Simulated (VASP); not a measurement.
# GaP (CsCl type) (Pm-3m) in VASP: notebook, part 2 of 2

VASP 6.6.1. Earlier steps stand in the parts before.

### 3 Single point, PBE

File INCAR:

```
SYSTEM = GaP
PREC = Accurate
ENCUT = 500
EDIFF = 1E-6
ISMEAR = -1
SIGMA = 0.1
LREAL = .False.
LASPH = .True.
NELM = 120
ALGO = Normal
ISIF = 2
LWAVE = .False.
LCHARG = .False.
GGA = PE
NBANDS = 16
GGA_COMPAT = .False.
```

File KPOINTS:

```
regular mesh
0
Gamma
  16 16 16
  0 0 0
```

File POSCAR:

```
GaP
1.0
    2.7137760184      0.0000000000      0.0000000000
    0.0000000000      2.7137760184      0.0000000000
    0.0000000000      0.0000000000      2.7137760184
Ga P
1 1
Direct
    0.0000000000      0.0000000000      0.0000000000
    0.5000000000      0.5000000000      0.5000000000
```

Potentials or basis: VASP PAW PBE potentials, release 64 (Ga_d, P).

The run is started by

```
$ cat potpaw_PBE.64/Ga_d/POTCAR potpaw_PBE.64/P/POTCAR > POTCAR
$ mpirun -np 1 vasp_std > vasp.out
```

OUTCAR:

```text
SYSTEM = GaP
   PREC = Accurate
   ENCUT = 500
   EDIFF = 1E-6
   ISMEAR = -1
   LREAL = .False.
   LASPH = .True.
   NELM = 120
   ISIF = 2
   GGA = PE

 ion  position               nearest neighbor table
   1  0.000  0.000  0.000-   2 2.35   2 2.35   2 2.35   2 2.35   2 2.35   2 2.35   2 2.35   2 2.35

   2  0.500  0.500  0.500-   1 2.35   1 2.35   1 2.35   1 2.35   1 2.35   1 2.35   1 2.35   1 2.35

  LATTYP: Found a simple cubic cell.
 ALAT       =     2.7137760184

  Lattice vectors:

 A1 = (   2.7137760184,   0.0000000000,   0.0000000000)
 A2 = (   0.0000000000,   2.7137760184,   0.0000000000)
 A3 = (   0.0000000000,   0.0000000000,   2.7137760184)

Analysis of symmetry for initial positions (statically):
=====================================================================
 Subroutine PRICEL returns:
 Original cell was already a primitive cell.

 Routine SETGRP: Setting up the symmetry group for a
 simple cubic supercell.

 Subroutine GETGRP returns: Found 48 space group operations
 (whereof 48 operations were pure point group operations)
 out of a pool of 48 trial point group operations.

The static configuration has the point symmetry O_h .

Analysis of symmetry for dynamics (positions and initial velocities):
=====================================================================
 Subroutine PRICEL returns:
 Original cell was already a primitive cell.

 Routine SETGRP: Setting up the symmetry group for a
 simple cubic supercell.

 Subroutine GETGRP returns: Found 48 space group operations
 (whereof 48 operations were pure point group operations)
 out of a pool of 48 trial point group operations.

The dynamic configuration has the point symmetry O_h .

 Subroutine INISYM returns: Found 48 space group operations
 (whereof 48 operations are pure point group operations),
 and found     1 'primitive' translations

----------------------------------------------------------------------------------------

                                     Primitive cell

  volume of cell :      19.9858

  direct lattice vectors                    reciprocal lattice vectors
     2.713776018  0.000000000  0.000000000     0.368490249  0.000000000  0.000000000
     0.000000000  2.713776018  0.000000000     0.000000000  0.368490249  0.000000000
     0.000000000  0.000000000  2.713776018     0.000000000  0.000000000  0.368490249

  length of vectors
     2.713776018  2.713776018  2.713776018     0.368490249  0.368490249  0.368490249

  position of ions in fractional coordinates (direct lattice)
     0.000000000  0.000000000  0.000000000
     0.500000000  0.500000000  0.500000000

  ion indices of the primitive-cell ions
   primitive index   ion index
                 1           1
                 2           2

----------------------------------------------------------------------------------------

 KPOINTS: regular mesh

Automatic generation of k-mesh.
 Grid dimensions read from file:
 generate k-points for:   16   16   16

 Generating k-lattice:

  Cartesian coordinates                     Fractional coordinates (reciprocal lattice)
     0.023030641  0.000000000  0.000000000     0.062500000  0.000000000  0.000000000
     0.000000000  0.023030641  0.000000000     0.000000000  0.062500000  0.000000000
     0.000000000  0.000000000  0.023030641     0.000000000  0.000000000  0.062500000

  Length of vectors
     0.023030641  0.023030641  0.023030641

  Shift w.r.t. Gamma in fractional coordinates (k-lattice)
     0.000000000  0.000000000  0.000000000

 Subroutine IBZKPT returns following result:
 ===========================================

 Found    165 irreducible k-points:

 Following reciprocal coordinates:
            Coordinates               Weight
  0.000000  0.000000  0.000000      1.000000
  0.062500  0.000000  0.000000      6.000000
  0.125000  0.000000  0.000000      6.000000
  0.187500  0.000000  0.000000      6.000000
  0.250000  0.000000  0.000000      6.000000
  0.312500  0.000000  0.000000      6.000000
[... 16 lines left out ...]
  0.437500  0.125000  0.000000     24.000000
  0.500000  0.125000  0.000000     12.000000
 [... further k-points ...]
   k-points           NKPTS =    165   k-points in BZ     NKDIM =    165   number of bands    NBANDS=     16
   number of dos      NEDOS =    301   number of ions     NIONS =      2
   total plane-waves  NPLWV =   8000
   dimension x,y,z NGX =    20 NGY =   20 NGZ =   20
   dimension x,y,z NGXF=    40 NGYF=   40 NGZF=   40
   ions per type =               1   1
   NGX,Y,Z   is equivalent  to a cutoff of  12.25, 12.25, 12.25 a.u.
   NGXF,Y,Z  is equivalent  to a cutoff of  24.50, 24.50, 24.50 a.u.
 SYSTEM =  GaP
   PREC   = accura    normal or accurate (medium, high low for compatibility)
   ISTART =      0    job   : 0-new  1-cont  2-samecut
   ICHARG =      2    charge: 1-file 2-atom 10-const
   ISPIN  =      1    spin polarized calculation?
   LNONCOLLINEAR =      F non collinear calculations
   LSORBIT =      F    spin-orbit coupling
   LASPH  =      T    aspherical Exc in radial PAW
   ENCUT  =  500.0 eV  36.75 Ry    6.06 a.u.   4.95  4.95  4.95*2*pi/ulx,y,z
   NELM   =    120;   NELMIN=  2; NELMDL= -5     # of ELM steps
   EDIFF  = 0.1E-05   stopping-criterion for ELM
   LREAL  =      F    real-space projection
   EDIFFG = 0.1E-04   stopping-criterion for IOM
   NSW    =      0    number of steps for IOM
   IBRION =     -1    ionic relax: 0-MD 1-quasi-New 2-CG
   NFREE  =      0    steps in history (QN), initial steepest desc. (CG)
   ISIF   =      2    stress and relaxation
   ISYM   =      2    0-nonsym 1-usesym 2-fastsym
   POTIM  = 0.5000    time-step for ionic-motion
   TEBEG  =    0.0;   TEEND  =   0.0 temperature during run
   PSTRESS=    0.0 pullay stress
   NELECT =      18.0000    total number of electrons
   NUPDOWN=      -1.0000    fix difference up-down
   EMIN   =  10.00;   EMAX   =-10.00  energy-range for DOS
   EFERMI =   0.00;   METHOD = LEGACY
   ISMEAR =    -1;   SIGMA  =   0.10  broadening in eV -4-tet -1-fermi 0-gaus
   EFERMI_NEDOS =   21; number of points for ismear=-14 and -15
   IALGO  =     38    algorithm
   IMIX   =      4    mixing-type and parameters
     AMIX     =   0.40;   BMIX     =  1.00
     AMIX_MAG =   1.60;   BMIX_MAG =  1.00
  volume/ion in A,a.u.               =       9.99        67.44
  Fermi-wavevector in a.u.,A,eV,Ry     =   1.580975  2.987610 34.007516  2.499482
  Thomas-Fermi vector in A             =   2.681121
   LORBIT       =      0    0 simple, 1 ext, 2 COOP (PROOUT), +10 PAW based schemes
   GGA     = PE    functional components
   LHFCALC =     F    Hartree Fock is set to
   AEXX    =    0.0000 exact exchange contribution
   IVDW    =     0    specifies the selected vdW correction
   LEPSILON=     F    determine dielectric tensor
   LRPA    =     F    only Hartree local field effects (RPA)
 non-spin polarized calculation
  energy-cutoff  :      500.00
  volume of cell :       19.99
 maximum number of plane-waves:       520
 NGX is ok and might be reduce to    20

 number of electron      18.0000025 magnetization

 Free energy of the ion-electron system (eV)
  ---------------------------------------------------
  ext. energy  EPLUGINS =         0.00000000
  ---------------------------------------------------
  free energy    TOTEN  =        -4.54092075 eV

  energy without entropy =       -4.52094728  energy(sigma->0) =       -4.53093402

 E-fermi :  14.6216     XC(G=0): -13.8953

 val. band max:       14.6182533530   @ k =   0.5000   0.2500   0.2500
 cond. band min:      14.6547621876   @ k =   0.1875   0.1875   0.0000
 fundamental gap:      0.0365088346
 Fermi energy:        14.6215912340

 k-point     1 :       0.0000    0.0000    0.0000
  band No.  band energies     occupation
      1      -4.5935      2.00000
      2      -1.4844      2.00000
      3      -1.4844      2.00000
      4      -0.8909      2.00000
      5      -0.8909      2.00000
      6      -0.8909      2.00000
[... 8 lines left out ...]
     15      31.5380      0.00000
     16      32.2565      0.00000
[... 419 lines left out ...]
 k-point    24 :       0.5000    0.1250    0.0000
  band No.  band energies     occupation
      1      -1.4801      2.00000
      2      -1.3891      2.00000
      3      -1.2997      2.00000
      4      -1.1388      2.00000
      5      -0.8934      2.00000
      6       0.1738      2.00000
[... 8 lines left out ...]
     15      28.2677      0.00000
     16      30.7241      0.00000

 [... further k-points ...]

------------------------ aborting loop because EDIFF is reached ----------------------------------------

  FORCE on cell =-STRESS in cart. coord.  units (eV):
  Direction    XX          YY          ZZ          XY          YZ          ZX
  --------------------------------------------------------------------------------------
  -------------------------------------------------------------------------------------
  Total       14.9794206     14.9794206     14.9794206      0.0000000     -0.0000000      0.0000000
  in kB     1200.8357154   1200.8357154   1200.8357154      0.0000000     -0.0000000      0.0000000
  external PRESSURE =    1200.8357154 kB  Pullay stress =       0.0000000 kB

 VOLUME and BASIS-vectors are now :
 -----------------------------------------------------------------------------
  energy-cutoff  :      500.00
  volume of cell :       19.99
      direct lattice vectors                 reciprocal lattice vectors
     2.713776018  0.000000000  0.000000000     0.368490249  0.000000000  0.000000000
     0.000000000  2.713776018  0.000000000     0.000000000  0.368490249  0.000000000
     0.000000000  0.000000000  2.713776018     0.000000000  0.000000000  0.368490249

 POSITION                                       TOTAL-FORCE (eV/Angst)
 -----------------------------------------------------------------------------------
      0.00000      0.00000      0.00000         0.000000      0.000000      0.000000
      1.35689      1.35689      1.35689         0.000000      0.000000      0.000000
 -----------------------------------------------------------------------------------
    total drift:                                0.000000      0.000000      0.000000

  FREE ENERGIE OF THE ION-ELECTRON SYSTEM (eV)
  ---------------------------------------------------
  free  energy   TOTEN  =        -4.5409207535 eV

  energy  without entropy=       -4.5209472817  energy(sigma->0) =       -4.53093402
```

OSZICAR:

```text
N       E                     dE             d eps       ncg     rms          rms(c)
DAV:   1     0.697022749908E+02    0.69702E+02   -0.87524E+03  6072   0.200E+03
DAV:   2    -0.136418733373E+01   -0.71066E+02   -0.67354E+02  6128   0.296E+02
DAV:   3    -0.470409702306E+01   -0.33399E+01   -0.33154E+01  6400   0.519E+01
DAV:   4    -0.473315782611E+01   -0.29061E-01   -0.29054E-01  6528   0.475E+00
DAV:   5    -0.473352777891E+01   -0.36995E-03   -0.36994E-03  6720   0.518E-01    0.816E+00
DAV:   6    -0.458175544167E+01    0.15177E+00   -0.18346E-01  7952   0.164E+01    0.490E+00
DAV:   7    -0.454432997325E+01    0.37425E-01   -0.51673E-02  8192   0.446E+00    0.115E+00
DAV:   8    -0.454103487139E+01    0.32951E-02   -0.65985E-03  6520   0.168E+00    0.161E-01
DAV:   9    -0.454093512572E+01    0.99746E-04   -0.75486E-04  7144   0.383E-01    0.172E-01
DAV:  10    -0.454091938817E+01    0.15738E-04   -0.28816E-05  6616   0.523E-02    0.723E-02
DAV:  11    -0.454092136098E+01   -0.19728E-05   -0.85237E-07  5128   0.142E-02    0.182E-02
DAV:  12    -0.454092075353E+01    0.60744E-06   -0.28675E-07  3440   0.490E-03
   1 F= -.45409208E+01 E0= -.45309340E+01  d E =-.199735E-01
```

stdout:

```text
POSCAR found type information on POSCAR GaP
 POSCAR found :  2 types and       2 ions
 scaLAPACK will be used
 LDA part: xc-table for (Slater+PW92), standard interpolation
 POSCAR, INCAR and KPOINTS ok, starting setup
 FFT: planning ... GRIDC
 FFT: planning ... GRID_SOFT
 FFT: planning ... GRID
 WAVECAR not read
 entering main loop
```

Wall time 28 s (1 thread of Intel Xeon 8259CL, shared host); peak memory 0.16 GiB.

Results:

```yaml
Free_energy: -4.5409 eV
Pressure: 120.1 GPa
Band_gap_on_the_k_mesh: zero (bands 9 and 10 overlap by 5.93 eV)
```

Levels at points of the mesh, in eV from the Fermi level:
```csv
k point,band 5,band 6,band 7,band 8,band 9,band 10,band 11,band 12,band 13,band 14
"(0.00, 0.00, 0.00)",-15.51,-15.51,-1.40,-1.40,-1.40,3.12,3.12,4.08,16.92,16.92
"(0.50, 0.00, 0.00)",-15.48,-15.07,-12.49,2.47,2.47,5.11,5.40,5.40,7.06,8.51
"(0.50, 0.50, 0.00)",-15.27,-9.45,-9.45,-9.37,-6.20,3.97,10.63,10.63,10.76,10.76
"(0.50, 0.50, 0.50)",-15.26,-6.95,-4.41,-4.41,-4.41,-3.13,-3.13,-3.13,0.79,24.02
```

Caveat: the cell stands under pressure.

The gap in the log of VASP goes by the Fermi energy; the results here count the filled bands.